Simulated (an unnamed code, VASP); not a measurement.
One calculation of ZnO, two programs

INCAR

```
SYSTEM = ZnO
  PREC = Accurate
  ENCUT = 520
  EDIFF = 1E-6
  ISMEAR = 0
  SIGMA = 0.02
  LREAL = .False.
  LASPH = .True.
  NELM = 100
  ALGO = Normal
  ISIF = 2
  LWAVE = .False.
  LCHARG = .True.
  GGA = PE
  LELF = .True.
  LVHAR = .True.
  NBANDS = 26
```

File KPOINTS:

```
regular mesh
0
Gamma
  14 14 14
  0 0 0
```

The input POSCAR:

```
ZnO
1.0
    0.0000000000      2.9521704046      5.0545105738
    1.5024517637      0.0000000000      5.0545105738
    1.5024517637      2.9521704046      0.0000000000
Zn O
2 2
Direct
    0.8179324608      0.8179324608      0.1820675392
    0.0679324608      0.0679324608      0.4320675392
    0.1820675392      0.1820675392      0.8179324608
    0.4320675392      0.4320675392      0.0679324608
```

Input for the unnamed code:

```yaml
crystal:
  lattice:
    - [0.0, 2.9521704046, 5.0545105738]
    - [1.5024517637, 0.0, 5.0545105738]
    - [1.5024517637, 2.9521704046, 0.0]
  atoms:
    - { symbol: Zn, position: [0.8179324608, 0.8179324608, 0.1820675392] }
    - { symbol: Zn, position: [0.0679324608, 0.0679324608, 0.4320675392] }
    - { symbol: O, position: [0.1820675392, 0.1820675392, 0.8179324608] }
    - { symbol: O, position: [0.4320675392, 0.4320675392, 0.0679324608] }
basis:
  ecutwfc: 420
kpoints:
  mp_grid: { grid: [14, 14, 14] }
  band_path:
    path:
      - [[0.0, 0.0, 0.0], [-0.5, 0.0, -0.5], [-1.0, -0.5, -0.5], [-0.5, -0.5, 0.0], [0.0, 0.0, 0.0], [0.0, 0.3368421, 0.3368421]]
      - [[-1.0, -0.3368421, -0.3368421], [-1.0, -0.5, -0.5]]
      - [[-0.5, 0.0, -0.5], [-0.5, 0.20733659, -0.29266341]]
      - [[-0.5, -0.20733659, 0.29266341], [-0.5, -0.5, 0.0]]
    npoints: 14
hamiltonian:
  xc: pbe
scf:
  occupations: { method: gaussian, width: 0.02 }
  n_extra_bands: 10
output:
  forces: true
  stress: true
  eigenvalues: true
  populations: true
  dos: { projected: true, de: 0.02, nscf_kmesh: { grid: [21, 21, 21] } }
  bader: true
  write_density: true
  write_potential: true
  elf: true
  volumetric_format: npy
```

Alike in both runs: task single point; functional PBE; k mesh 14 × 14 × 14; occupations gaussian, width 0.02 eV; no spin polarisation.

|  | VASP | unnamed code |
| --- | --- | --- |
| version | VASP 6.6.1 | unnamed code |
| potentials or method | VASP PAW PBE potentials, release 64 (Zn, O), cutoff 520 eV | scalar-relativistic, plane waves, PAW |
| valence electrons in the cell | 36 | 36 |

|  | VASP | unnamed code | unnamed code less VASP |
| --- | --- | --- | --- |
| gap on the k mesh at the Fermi level (eV) | 0.49 | 0.50 | +0.015 |
| least direct gap on the mesh (eV) | 0.49 | 0.50 | +0.015 |
| pressure (GPa) | 1.0 | 0.0 | -0.97 |
| traceless stress, the component that is largest in VASP (GPa) | -0.19 | 0.02 | +0.206 |

The functional is the same, so the differences come from potentials, cutoffs and numerics.

Cost of the runs:

|  | unnamed code | VASP |
| --- | --- | --- |
| wall time | 251 s | not given |
| run on | 1 thread | 1 core |
| processor | Arm Neoverse V1 | Intel Xeon 6975P-C (Granite Rapids) |
| launch command | `dft run input.yaml --threads 1 --pin off --max-ram 2560MiB --backend cpu --events-out ev --progress --plain --runs-dir out` | `mpirun -np 1 vasp_std > vasp.out` |

Each run was timed once on a host shared with other jobs, which can slow it. A run may also have computed things that aren't shown. The unnamed code was a development build. These times show the scale of the cost.
